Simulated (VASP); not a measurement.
Write the native input for VASP 6.6.1 that does the following.

* Task: single point
* Functional: PBEsol
* Potentials or basis: VASP PAW PBE potentials, release 64 (Ti_sv)
* Cutoff: 500 eV
* k mesh: 8 × 8 × 12
* Occupations: methfessel-paxton, width 0.05 eV
* Spin: no spin polarisation
* Dipole correction: no
* Further INCAR settings: ALGO = Normal; EDIFF = 1e-06; NBANDS = 25

The structure of Ti lies in POSCAR:

```
Ti
1.0
    4.5673748306      0.0000000000      0.0000000000
   -2.2836874153      3.9554626319      0.0000000000
    0.0000000000      0.0000000000      2.8262442700
Ti
3
Direct
    0.6666666667      0.3333333333      0.4964617354
    0.3333333333      0.6666666667      0.5000000000
    0.0000000000      0.0000000000      0.0000000000
```

This isn't the form of Ti at room conditions, which is hcp.

One way to write it, as run:

INCAR

```
  ALGO = Normal
  EDIFF = 1E-6
  ENCUT = 500
  GGA = PS
  GGA_COMPAT = F
  ISIF = 2
  ISMEAR = 1
  LASPH = T
  LCHARG = F
  LREAL = F
  LWAVE = F
  NBANDS = 25
  NELM = 120
  PREC = Accurate
  SIGMA = 0.05
```

KPOINTS

```
k-points
0
Gamma
  8 8 12
```

Potentials or basis: VASP PAW PBE potentials, release 64 (Ti_sv).

The run is started by

```console
$ cat potpaw_PBE.64/Ti_sv/POTCAR > POTCAR
$ mpirun -np 1 vasp_std > vasp.out
```

Results of the run:

```yaml
Pressure: -4.0 GPa
Largest_force: 0.030 eV/Å
Band_gap_on_the_k_mesh: zero (bands 18 and 19 overlap by 0.33 eV)
```

Caveat: the cell stands under tension; the PAW data sets were made with another functional, which shifts forces and pressure a little.

It took 2 min on 1 thread of Intel Xeon 8481C (shared host), peak memory 0.23 GiB.
